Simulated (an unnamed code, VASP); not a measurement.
## One calculation of NiO, two programs

POSCAR

```
NiO
1.0
    0.0000000000      2.0621708800      2.0621708800
    2.0621708800      0.0000000000      2.0621708800
    2.0621708800      2.0621708800      0.0000000000
Ni O
1 1
Direct
    0.0000000000      0.0000000000      0.0000000000
    0.7500000000      0.7500000000      0.7500000000
```

File INCAR.step1:

```
SYSTEM = NiO
PREC = Accurate ; ENCUT = 520
EDIFF = 1E-5 ; ISMEAR = -1
SIGMA = 0.05 ; LREAL = .FALSE.
LASPH = .TRUE. ; NELM = 150
ALGO = Normal ; ISIF = 2
LWAVE = .TRUE. ; ISPIN = 2
MAGMOM = 1 0 ; LORBIT = 11
LMAXMIX = 4 ; GGA = PE
NBANDS = 19 ; KPAR = 2
```

INCAR.step2

```
SYSTEM = NiO
PREC = Accurate ; ENCUT = 520
EDIFF = 1E-6 ; ISMEAR = -1
SIGMA = 0.05 ; LREAL = .FALSE.
LASPH = .TRUE. ; NELM = 150
ALGO = Normal ; ISIF = 2
LWAVE = .FALSE. ; LCHARG = .TRUE.
ISPIN = 2 ; MAGMOM = 1 0
LORBIT = 11 ; LMAXMIX = 4
GGA = PS ; LHFCALC = .TRUE.
AEXX = 0.25 ; HFSCREEN = 0.207
PRECFOCK = Normal ; LVHAR = .TRUE.
ISTART = 1 ; NBANDS = 19
KPAR = 2
```

The input KPOINTS:

```
Automatic mesh
0
G
  6 6 6
  0 0 0
```

File input:

```
crystal:
  lattice:
    - [0.0, 2.06217088, 2.06217088]
    - [2.06217088, 0.0, 2.06217088]
    - [2.06217088, 2.06217088, 0.0]
  atoms:
    - { symbol: Ni, position: [0.0, 0.0, 0.0], spin: 1.0 }
    - { symbol: O, position: [0.75, 0.75, 0.75] }
hamiltonian:
  xc:
    exchange: hjs_pbesol
    correlation: pbesol
    exx: { coeff: 0.25, omega: 0.207 }
  pseudopotentials: { kind: paw }
magnetization:
  spin_polarized: true
kpoints:
  mp_grid: { grid: [6, 6, 6] }
  band_path:
    path:
      - [[0.0, 0.0, 0.0], [0.5, 0.0, 0.5], [0.5, 0.25, 0.75], [0.375, 0.375, 0.75], [0.0, 0.0, 0.0], [0.5, 0.5, 0.5], [0.625, 0.25, 0.625], [0.5, 0.25, 0.75], [0.5, 0.5, 0.5], [0.375, 0.375, 0.75]]
      - [[0.625, 0.25, 0.625], [0.5, 0.0, 0.5]]
    npoints: 4
scf:
  occupations: { method: fermi_dirac, width: 0.05 }
  n_extra_bands: 6
output:
  forces: true
  stress: true
  eigenvalues: true
  fatbands: false
```

Alike in both runs: functional PBEsol-based screened hybrid with a share of 0.25 of exact exchange and HFSCREEN = 0.207; k mesh 6 × 6 × 6; occupations fermi-dirac, width 0.05 eV; collinear spin.

```csv
,VASP,unnamed code
version,VASP 6.6.1,unnamed code
potentials or method,"VASP PAW PBE potentials, release 64 (Ni, O)",unnamed-code PAW
plane-wave cutoff (eV),520,420
valence electrons in the cell,16,24
task,single point,band structure
```

```csv
,VASP,unnamed code,unnamed code less VASP
gap on the k mesh at the Fermi level (eV),none,none,-
net moment per atom (μB),1.00,1.00,+0.001
size of the moment on the site where the two differ most (μB),1.62,1.60,-0.016
```

VASP's potentials were made for PBE, not for PBEsol-based screened hybrid. Site moments also hang on the region over which each program counts them. A gap of «none» marks a metal or a gap that the smearing closes. VASP's potentials hold 16 valence electrons a cell and the unnamed code's 24, so a difference there can come from the potentials and not from the codes.

The k mesh is coarse, so the values compare programs but aren't converged. Noted on the unnamed code's run: the magnetic or orbital state may not be the lowest.

Run times:

|  | VASP | unnamed code |
| --- | --- | --- |
| wall time | not given | 61 s |
| run on | 2 cores (one MPI rank each) | 2 threads |
| processor | Intel Xeon Platinum 8259CL (Skylake/Cascade Lake) | AMD EPYC 7R13 (Zen 3) |
| GPUs | none | 1 NVIDIA H100 GPU |
| launch command | `mpirun -np 2 vasp_std > vasp.out` | not recorded |

Each time is that of a single run on a host shared with other jobs, which can slow it. A time includes anything else that the run computed. The unnamed code was a development build. These times show the scale of the cost.
